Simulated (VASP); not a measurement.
# Si4N5 (a cell with a defect) in VASP: settings compared

The runs below take Si4N5 (a cell with a defect) through single point, with PBE, PBEsol, LDA, r2SCAN.

Program: VASP 6.6.1. These are calculated values, not measurements. Logs are shortened: lines on timing, memory, paths and dates and some standing lists are left out, and cuts for length are marked.

## (1) The cell of the first run

The cell holds a defect, 27 atoms: a = 7.664 Å, b = 7.664 Å, c = 5.853 Å, α = 90.00°, β = 90.00°, γ = 120.00°.

## (2) Single point, PBE

The input, INCAR:

```
PREC = Accurate
ENCUT = 520
EDIFF = 1E-6
ISMEAR = -1
SIGMA = 0.01
LREAL = False
LASPH = True
NELM = 120
ALGO = Normal
ISIF = 2
LWAVE = False
LCHARG = False
GGA = PE
NBANDS = 80
NELECT = 120.0
GGA_COMPAT = False
```

The input, KPOINTS:

```
Automatic mesh
0
Gamma
  1 1 1
  0.25 0.25 0.25
```

The input, POSCAR:

```
Si4N5
1.0
    7.6639217100      0.0000000000      0.0000000000
   -3.8319608600      6.6371509000      0.0000000000
    0.0000000000      0.0000000000      5.8525451500
Si N
12 15
Direct
    0.2109505633      0.8769485714      0.3757052605
    0.4175872489      0.2617993814      0.1142535398
    0.8404787903      0.5842582244      0.1185089533
    0.1227426458      0.4035701524      0.3757800997
    0.6117668202      0.7383916795      0.3750344412
    0.7429278813      0.1481043621      0.1264829200
    0.2415842437      0.8356611268      0.8731418330
    0.4177671250      0.2666077699      0.6351658816
    0.8412891217      0.5845461492      0.6324904644
    0.1593104980      0.4063110875      0.8735197882
    0.6056064219      0.7617497442      0.8729024500
    0.7414317190      0.1476125848      0.6238279084
    0.3748183135      0.4677971085      0.3823785964
    0.6646627317      0.3293951023      0.1343459948
    0.9991414849      0.6416955203      0.3755280726
    0.2884560827      0.9920487117      0.1232328810
    0.7053908607      0.7108846960      0.1184908415
    0.0100094168      0.3081308578      0.1216086304
    0.6560855161     -0.0085081688      0.3743726778
    0.3383725385      0.6695401486      0.8667945091
    0.6642132280      0.3299376544      0.6212726099
    0.9863553930      0.6506106408      0.8757837605
    0.2870764434      0.9958247296      0.6263963636
    0.7107737392      0.7149400506      0.6293344016
    0.3364003232      0.3255103029      0.8768339019
    0.0073462286      0.3038699934      0.6274519728
    0.6722794538      0.0144688589      0.8752257127
```

Potentials or basis: VASP PAW PBE potentials, release 64 (Si, N).

The run is started by

```sh
$ cat potpaw_PBE.64/Si/POTCAR potpaw_PBE.64/N/POTCAR > POTCAR
$ mpirun -np 1 vasp_std > vasp.out
```

OUTCAR:

```text
PREC = Accurate
   ENCUT = 520
   EDIFF = 1E-6
   ISMEAR = -1
   LREAL = False
   LASPH = True
   NELM = 120
   ISIF = 2
   GGA = PE
   NELECT = 120.0

 ion  position               nearest neighbor table
   1  0.211  0.877  0.376-  16 1.67  23 1.67  15 1.72   7 2.95   2 2.98   7 2.98   9 2.99   3 3.00
                             8 3.00
   2  0.418  0.262  0.114-  25 1.69  14 1.70  16 1.79  13 2.36   8 2.80   3 2.93   1 2.98   6 3.03
                             8 3.05  10 3.05
   3  0.840  0.584  0.119-  22 1.72  14 1.73  17 1.74  15 1.84   9 2.84   2 2.93   5 2.97   1 3.00
                             9 3.01   6 3.04   7 3.05  11 3.10
   4  0.123  0.404  0.376-  26 1.69  18 1.69  13 1.74  15 2.44  10 2.93  10 2.95   6 2.96  12 2.96

   5  0.612  0.738  0.375-  24 1.72  17 1.72  19 1.79  13 1.96  11 2.92  11 2.95   3 2.97   9 2.97
                            12 3.13   6 3.14
   6  0.743  0.148  0.126-  27 1.72  14 1.77  18 1.78  19 1.79  12 2.91  12 2.94   4 2.96  11 2.99
                             2 3.03   3 3.04   5 3.14
   7  0.242  0.836  0.873-  22 1.75  20 1.77  16 1.81  23 1.81   1 2.95   1 2.98  10 3.02   9 3.03
                             3 3.05  11 3.11
   8  0.418  0.267  0.635-  25 1.70  21 1.70  23 1.80  13 2.28   2 2.80   9 2.93   1 3.00  10 3.02
                            12 3.04   2 3.05
   9  0.841  0.585  0.632-  22 1.72  24 1.73  21 1.73  15 1.84   3 2.84   8 2.93   5 2.97   1 2.99
                             3 3.01   7 3.03  12 3.04  11 3.09
  10  0.159  0.406  0.874-  25 1.75  18 1.77  26 1.77  20 1.78   4 2.93   4 2.95   8 3.02   7 3.02
                             2 3.05  11 3.13
  11  0.606  0.762  0.873-  27 1.74  24 1.76  17 1.76  20 1.80   5 2.92   5 2.95  12 2.98   6 2.99
                             9 3.09   3 3.10   7 3.11  10 3.13
  12  0.741  0.148  0.624-  27 1.72  21 1.77  26 1.77  19 1.79   6 2.91   6 2.94   4 2.96  11 2.98
                             9 3.04   8 3.04   5 3.13
  13  0.375  0.468  0.382-   4 1.74   5 1.96   8 2.28   2 2.36
  14  0.665  0.329  0.134-   2 1.70   3 1.73   6 1.77
  15  0.999  0.642  0.376-   1 1.72   9 1.84   3 1.84   4 2.44
  16  0.288  0.992  0.123-   1 1.67   2 1.79   7 1.81
  17  0.705  0.711  0.118-   5 1.72   3 1.74  11 1.76
  18  0.010  0.308  0.122-   4 1.69  10 1.77   6 1.78
  19  0.656  0.991  0.374-   6 1.79  12 1.79   5 1.79
  20  0.338  0.670  0.867-   7 1.77  10 1.78  11 1.80
  21  0.664  0.330  0.621-   8 1.70   9 1.73  12 1.77
  22  0.986  0.651  0.876-   9 1.72   3 1.72   7 1.75
  23  0.287  0.996  0.626-   1 1.67   8 1.80   7 1.81
  24  0.711  0.715  0.629-   5 1.72   9 1.73  11 1.76
  25  0.336  0.326  0.877-   2 1.69   8 1.70  10 1.75
  26  0.007  0.304  0.627-   4 1.69  10 1.77  12 1.77
  27  0.672  0.014  0.875-  12 1.72   6 1.72  11 1.74

  LATTYP: Found a hexagonal cell.
 ALAT       =     7.6639217100
 C/A-ratio  =     0.7636488695

  Lattice vectors:

 A1 = (   7.6639217100,   0.0000000000,   0.0000000000)
 A2 = (  -3.8319608600,   6.6371509000,   0.0000000000)
 A3 = (   0.0000000000,   0.0000000000,   5.8525451500)

Analysis of symmetry for initial positions (statically):
=====================================================================
 Subroutine PRICEL returns:
 Original cell was already a primitive cell.

 Routine SETGRP: Setting up the symmetry group for a
 hexagonal supercell.

 Subroutine GETGRP returns: Found  1 space group operations
 (whereof  1 operations were pure point group operations)
 out of a pool of 24 trial point group operations.

The static configuration has the point symmetry C_1 .

Analysis of symmetry for dynamics (positions and initial velocities):
=====================================================================
 Subroutine PRICEL returns:
 Original cell was already a primitive cell.

 Routine SETGRP: Setting up the symmetry group for a
 hexagonal supercell.

 Subroutine GETGRP returns: Found  1 space group operations
 (whereof  1 operations were pure point group operations)
 out of a pool of 24 trial point group operations.

The dynamic configuration has the point symmetry C_1 .

 Subroutine INISYM returns: Found  1 space group operations
 (whereof  1 operations are pure point group operations),
 and found     1 'primitive' translations

----------------------------------------------------------------------------------------
[... 49 lines left out ...]
                 6           6
[... 19 lines left out ...]
                26          26
                27          27

----------------------------------------------------------------------------------------

 KPOINTS: Automatic mesh

Automatic generation of k-mesh.
 Grid dimensions read from file:
 generate k-points for:    1    1    1

 Generating k-lattice:

  Cartesian coordinates                     Fractional coordinates (reciprocal lattice)
     0.130481500  0.075333529  0.000000000     1.000000000 -0.000000000  0.000000000
     0.000000000  0.150667058  0.000000000     0.000000000  1.000000000  0.000000000
     0.000000000  0.000000000  0.170865833     0.000000000  0.000000000  1.000000000

  Length of vectors
     0.150667058  0.150667058  0.170865833

  Shift w.r.t. Gamma in fractional coordinates (k-lattice)
     0.250000000  0.250000000  0.250000000

 Subroutine IBZKPT returns following result:
 ===========================================

 Found      6 irreducible k-points:

 Following reciprocal coordinates:
            Coordinates               Weight
  0.250000  0.250000  0.250000      2.000000
 -0.250000  0.500000  0.250000      2.000000
  0.500000  0.250000  0.250000      2.000000
 -0.250000 -0.250000  0.250000      2.000000
  0.250000  0.500000  0.250000      2.000000
  0.500000 -0.250000  0.250000      2.000000
   k-points           NKPTS =      6   k-points in BZ     NKDIM =      6   number of bands    NBANDS=     80
   number of dos      NEDOS =    301   number of ions     NIONS =     27
   total plane-waves  NPLWV = 172800
   dimension x,y,z NGX =    60 NGY =   60 NGZ =   48
   dimension x,y,z NGXF=   120 NGYF=  120 NGZF=   96
   ions per type =              12  15
   NGX,Y,Z   is equivalent  to a cutoff of  13.02, 13.02, 13.63 a.u.
   NGXF,Y,Z  is equivalent  to a cutoff of  26.03, 26.03, 27.27 a.u.
 SYSTEM =  unknown system
   PREC   = accura    normal or accurate (medium, high low for compatibility)
   ISTART =      0    job   : 0-new  1-cont  2-samecut
   ICHARG =      2    charge: 1-file 2-atom 10-const
   ISPIN  =      1    spin polarized calculation?
   LNONCOLLINEAR =      F non collinear calculations
   LSORBIT =      F    spin-orbit coupling
   LASPH  =      T    aspherical Exc in radial PAW
   ENCUT  =  520.0 eV  38.22 Ry    6.18 a.u.  14.25 14.25 10.88*2*pi/ulx,y,z
   NELM   =    120;   NELMIN=  2; NELMDL= -5     # of ELM steps
   EDIFF  = 0.1E-05   stopping-criterion for ELM
   LREAL  =      F    real-space projection
   EDIFFG = 0.1E-04   stopping-criterion for IOM
   NSW    =      0    number of steps for IOM
   IBRION =     -1    ionic relax: 0-MD 1-quasi-New 2-CG
   NFREE  =      0    steps in history (QN), initial steepest desc. (CG)
   ISIF   =      2    stress and relaxation
   ISYM   =      2    0-nonsym 1-usesym 2-fastsym
   POTIM  = 0.5000    time-step for ionic-motion
   TEBEG  =    0.0;   TEEND  =   0.0 temperature during run
   PSTRESS=    0.0 pullay stress
   NELECT =     120.0000    total number of electrons
   NUPDOWN=      -1.0000    fix difference up-down
   EMIN   =  10.00;   EMAX   =-10.00  energy-range for DOS
   EFERMI =   0.00;   METHOD = LEGACY
   ISMEAR =    -1;   SIGMA  =   0.01  broadening in eV -4-tet -1-fermi 0-gaus
   EFERMI_NEDOS =   21; number of points for ismear=-14 and -15
   IALGO  =     38    algorithm
   IMIX   =      4    mixing-type and parameters
     AMIX     =   0.40;   BMIX     =  1.00
     AMIX_MAG =   1.60;   BMIX_MAG =  1.00
  volume/ion in A,a.u.               =      11.03        74.41
  Fermi-wavevector in a.u.,A,eV,Ry     =   1.209324  2.285291 19.898044  1.462465
  Thomas-Fermi vector in A             =   2.344905
   LORBIT       =      0    0 simple, 1 ext, 2 COOP (PROOUT), +10 PAW based schemes
   GGA     = PE    functional components
   LHFCALC =     F    Hartree Fock is set to
   AEXX    =    0.0000 exact exchange contribution
   IVDW    =     0    specifies the selected vdW correction
   LEPSILON=     F    determine dielectric tensor
   LRPA    =     F    only Hartree local field effects (RPA)
 non-spin polarized calculation
  energy-cutoff  :      520.00
  volume of cell :      297.70
 maximum number of plane-waves:      8005
 NGX is ok and might be reduce to    60

 number of electron     119.9999998 magnetization

 Free energy of the ion-electron system (eV)
  ---------------------------------------------------
  ext. energy  EPLUGINS =         0.00000000
  ---------------------------------------------------
  free energy    TOTEN  =      -235.02125660 eV

  energy without entropy =     -235.02125660  energy(sigma->0) =     -235.02125660

 E-fermi :   6.0163     XC(G=0): -10.4664

 val. band max:        5.7410261778   @ k =   0.5000   0.2500   0.2500
 cond. band min:       7.8321483288   @ k =   0.5000  -0.2500   0.2500
 fundamental gap:      2.0911221510
 Fermi energy:         6.0163002867

 k-point     1 :       0.2500    0.2500    0.2500
  band No.  band energies     occupation
      1     -11.0394      2.00000
      2     -10.7804      2.00000
      3     -10.3192      2.00000
      4      -9.8492      2.00000
      5      -9.7017      2.00000
      6      -9.4655      2.00000
[... 439 lines left out ...]
     71      12.2586      0.00000
     72      12.4027      0.00000
 [bands above 72 left out]

------------------------ aborting loop because EDIFF is reached ----------------------------------------

  FORCE on cell =-STRESS in cart. coord.  units (eV):
  Direction    XX          YY          ZZ          XY          YZ          ZX
  --------------------------------------------------------------------------------------
  -------------------------------------------------------------------------------------
  Total      -37.8933424    -45.3429737    -31.0565046      5.9411198      0.3345653     -0.3137832
  in kB     -203.9369747   -244.0299083   -167.1420148     31.9743236      1.8005861     -1.6887397
  external PRESSURE =    -205.0362993 kB  Pullay stress =       0.0000000 kB

 VOLUME and BASIS-vectors are now :
 -----------------------------------------------------------------------------
  energy-cutoff  :      520.00
  volume of cell :      297.70
      direct lattice vectors                 reciprocal lattice vectors
     7.663921710  0.000000000  0.000000000     0.130481500  0.075333529  0.000000000
    -3.831960860  6.637150900  0.000000000     0.000000000  0.150667058  0.000000000
     0.000000000  0.000000000  5.852545150     0.000000000  0.000000000  0.170865833

 POSITION                                       TOTAL-FORCE (eV/Angst)
 -----------------------------------------------------------------------------------
     -1.74372      5.82044      2.19883        -0.438302      0.108404     -0.032128
      2.19715      1.73760      0.66867        -0.134732      0.413118      0.097011
      4.20251      3.87781      0.69358         0.014164      0.011386     -0.003850
     -0.60578      2.67856      2.19927         0.269519     -0.472301     -0.004875
      1.85904      4.90082      2.19491         0.162502     -0.164951     -0.026673
      5.12621      0.98299      0.74025        -0.072472      0.049995     -0.014186
[... 19 lines left out ...]
     -1.10812      2.01683      3.67219        -0.068193      0.056873     -0.046655
      5.09685      0.09603      5.12230        -0.034334      0.160456      0.026227
 -----------------------------------------------------------------------------------
    total drift:                                0.000238     -0.000677      0.000307

  FREE ENERGIE OF THE ION-ELECTRON SYSTEM (eV)
  ---------------------------------------------------
  free  energy   TOTEN  =      -235.0212565965 eV

  energy  without entropy=     -235.0212565965  energy(sigma->0) =     -235.02125660
```

Run time: 4.5 min. Hardware: 1 thread of Intel Xeon 8481C, shared host; peak memory 0.47 GiB.

Results:

| Quantity | Value |
| --- | --- |
| Free energy | -235.0213 eV |
| Largest force | 1.935 eV/Å |

Forces on the atoms (eV/Å):
```
Si  -0.438  0.108 -0.032
Si  -0.135  0.413  0.097
Si   0.014  0.011 -0.004
Si   0.270 -0.472 -0.005
Si   0.163 -0.165 -0.027
Si  -0.072  0.050 -0.014
Si  -0.137  0.094  0.034
Si  -0.235  0.472 -0.148
Si   0.046 -0.025 -0.001
Si  -0.041  0.125  0.011
Si   0.048 -0.076  0.054
Si  -0.144  0.036 -0.027
N    1.157 -1.547 -0.096
N   -0.027  0.004 -0.045
N    0.077  0.226  0.004
N   -0.151  0.252 -0.054
N    0.037  0.011 -0.069
N   -0.156 -0.117  0.117
N   -0.005 -0.090  0.076
N   -0.099  0.004  0.123
N   -0.017  0.033 -0.090
N    0.206  0.175 -0.025
N   -0.109  0.140 -0.002
N   -0.062 -0.024  0.162
N   -0.084  0.146 -0.020
N   -0.068  0.057 -0.047
N   -0.034  0.160  0.026
```

Caveat: the cell carries a net charge on a neutralising background, which shifts energy and pressure; the cell is charged against a uniform background, so pressure and absolute levels hang on convention.

## (3) Single point, PBEsol

The input, INCAR:

```
PREC = Accurate ; ENCUT = 520
EDIFF = 1E-6 ; ISMEAR = -1
SIGMA = 0.01 ; LREAL = False
LASPH = True ; NELM = 120
ALGO = Normal ; ISIF = 2
LWAVE = False ; LCHARG = False
GGA = PS ; NELECT = 120.0
NBANDS = 80 ; GGA_COMPAT = False
```

KPOINTS is that of step 2.

The input, POSCAR:

```
Si4N5
1.0
    7.6639217100      0.0000000000      0.0000000000
   -3.8319608600      6.6371509000      0.0000000000
    0.0000000000      0.0000000000      5.8525451500
Si N
12 15
Direct
    0.2229861900      0.8651395800      0.3756907700
    0.4161684600      0.2466299500      0.1076338500
    0.8368339100      0.5886785200      0.1186501400
    0.1147157400      0.4335765500      0.3740021100
    0.6083590900      0.7526204400      0.3737106000
    0.7497678200      0.1529749000      0.1254100200
    0.2377648300      0.8265257900      0.8750108000
    0.4181359200      0.2456692900      0.6491082800
    0.8375293100      0.5895393700      0.6319528800
    0.1601565400      0.4070172000      0.8734669800
    0.6050192600      0.7639708800      0.8728017000
    0.7496537700      0.1517669500      0.6233221500
    0.3625695400      0.5642926600      0.3807830100
    0.6644568700      0.3314935600      0.1324229800
    0.9964047000      0.6362176600      0.3758204500
    0.2871841700      0.9837363600      0.1228711800
    0.7048627500      0.7149528700      0.1206929600
    0.0120711800      0.3130428500      0.1214183100
    0.6628745400      0.0055378500      0.3736264700
    0.3382545200      0.6684320200      0.8703625500
    0.6653616300      0.3316312600      0.6220488000
    0.9817590200      0.6507641000      0.8755766600
    0.2861721700      0.9846415800      0.6283990000
    0.7087840600      0.7187599900      0.6260439600
    0.3347334600      0.3203788000      0.8765123700
    0.0118484800      0.3094687500      0.6253240000
    0.6735358100      0.0180008200      0.8744748500
```

Potentials or basis: VASP PAW PBE potentials, release 64 (Si, N).

The run is started by

```sh
$ cat potpaw_PBE.64/Si/POTCAR potpaw_PBE.64/N/POTCAR > POTCAR
$ mpirun -np 1 vasp_std > vasp.out
```

Run time: 4.8 min. Hardware: 1 thread of Intel Xeon 8481C, shared host; peak memory 0.46 GiB.

The run converged. Its results:

* Free energy: -244.9527 eV
* Largest force: 0.248 eV/Å

Forces in eV/Å, atoms in the order of the input:
```
Si   0.018 -0.246  0.021
Si   0.052  0.036 -0.173
Si  -0.006  0.058  0.023
Si  -0.103  0.087  0.094
Si  -0.012 -0.079  0.011
Si   0.038  0.027 -0.038
Si  -0.078 -0.084  0.017
Si  -0.104  0.072  0.057
Si   0.002  0.017 -0.008
Si   0.003  0.107 -0.099
Si   0.011 -0.153  0.058
Si   0.083  0.110 -0.026
N   -0.008  0.069 -0.144
N    0.030 -0.063 -0.025
N    0.119  0.036 -0.052
N   -0.002  0.064 -0.071
N   -0.057  0.009 -0.010
N   -0.158 -0.130  0.068
N    0.055  0.057  0.057
N    0.008 -0.069  0.142
N    0.122 -0.004 -0.074
N    0.207  0.076 -0.010
N    0.057 -0.077  0.043
N   -0.041 -0.086  0.065
N   -0.003  0.037  0.053
N   -0.178 -0.015 -0.018
N   -0.058  0.143  0.042
```

Levels at points of the mesh, in eV from the Fermi level:
```
           k point  band 56  band 57  band 58  band 59  band 60  band 61  band 62  band 63  band 64  band 65
(0.25, 0.25, 0.25)    -1.31    -1.19    -1.01    -0.85    -0.37     0.28     2.52     2.68     4.11     4.39
```

Caveat: the cell carries a net charge on a neutralising background, which shifts energy and pressure; the cell is charged against a uniform background, so pressure and absolute levels hang on convention; the PAW data sets were made with another functional, which shifts forces and pressure a little.

[end of part 1 of 2]
